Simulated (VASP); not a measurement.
SrO (rock salt type): single point with HSE06

The system is SrO (rock salt type).

```
Sr O
1.0
     0.00000    2.60864    2.60864
     2.60864    0.00000    2.60864
     2.60864    2.60864    0.00000
Sr O
1 1
Direct
  0.00000 0.00000 0.00000
  0.50000 0.50000 0.50000
```

```yaml
Program: VASP 6.6.1
Task: single point
Functional: HSE06
Potentials_or_basis: VASP PAW PBE potentials, release 64 (Sr_sv, O)
Cutoff: 520 eV
k_mesh: 4 × 4 × 4
Occupations: fermi-dirac, width 0.05 eV
Spin: no spin polarisation
```

```yaml
Pressure: -2.7 GPa
Band_gap_on_the_k_mesh: 4.75 eV (least direct gap 4.88 eV)
```

Levels at points of the mesh, in eV from the valence-band top:
| k point | band 6 | band 7 | band 8 | band 9 | band 10 | band 11 |
| --- | --- | --- | --- | --- | --- | --- |
| (0.00, 0.00, 0.00) | 0.00 | 0.00 | 0.00 | 5.14 | 7.75 | 7.75 |
| (0.50, 0.00, 0.00) | -2.18 | -1.11 | -1.11 | 8.03 | 9.61 | 10.43 |
| (0.50, 0.50, 0.00) | -0.56 | -0.13 | -0.13 | 4.75 | 9.21 | 11.73 |

Run time: 2.5 min on 1 thread of Intel(R) Xeon(R) 6975P-C (Granite Rapids) (shared host), peak memory 0.27 GiB.

Caveat: the k points lie up to 0.52 Å⁻¹ apart; the PAW data sets were made with another functional, which shifts forces and pressure a little. A k mesh can miss the band edges.
